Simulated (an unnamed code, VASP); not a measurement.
# AlN in VASP and in the unnamed code

```
Al N
1.0
    -1.63784    2.83682    0.00000
     0.00000    0.00000    4.10063
     4.91352    2.83682    0.00000
Al N
4 4
Direct
  0.37258 0.75000 0.25038
  0.00000 0.75000 0.66667
  0.00000 0.25000 0.33333
  0.50000 0.25000 0.83333
  0.50000 0.25000 0.16667
  0.00000 0.25000 0.66667
  0.00000 0.75000 0.33333
  0.50000 0.75000 0.83333
```

Alike in both runs: task single point; functional LDA; k mesh 8 × 6 × 4; occupations gaussian, width 0.05 eV; no spin polarisation.

```csv
,VASP,unnamed code
version,VASP 6.6.1,unnamed code
potentials or method,"VASP PAW LDA potentials, release 64 (Al, N), cutoff 520 eV","scalar-relativistic, plane waves, PAW"
valence electrons in the cell,32,32
```

The unnamed code gave:

```
gap on the k mesh at the Fermi level (eV) : 2.75
least direct gap on the mesh (eV)         : 2.75
rms of the force components (eV/Å)        : 10.935
```

Question: Estimate VASP's values.

Answer: gap on the k mesh at the Fermi level (eV): 2.74; least direct gap on the mesh (eV): 2.74; rms of the force components (eV/Å): 10.795.

LDA's correlation is that of Perdew and Zunger in VASP and of Perdew and Wang (1992) in the unnamed code. Atom by atom the forces differ by 0.142 eV/Å (rms over components).

How long it took:

- unnamed code: 12 s of wall time on 2 threads of an Arm Neoverse N1, started by `dft run input.yaml --threads 2 --pin off --max-ram 4096MiB --backend cpu --events-out ev --progress --plain --runs-dir out`.

Each time is that of a single run on a shared host, so it is rough. A time includes anything else that the run computed. The unnamed code was a development build. These times show the scale of the cost.
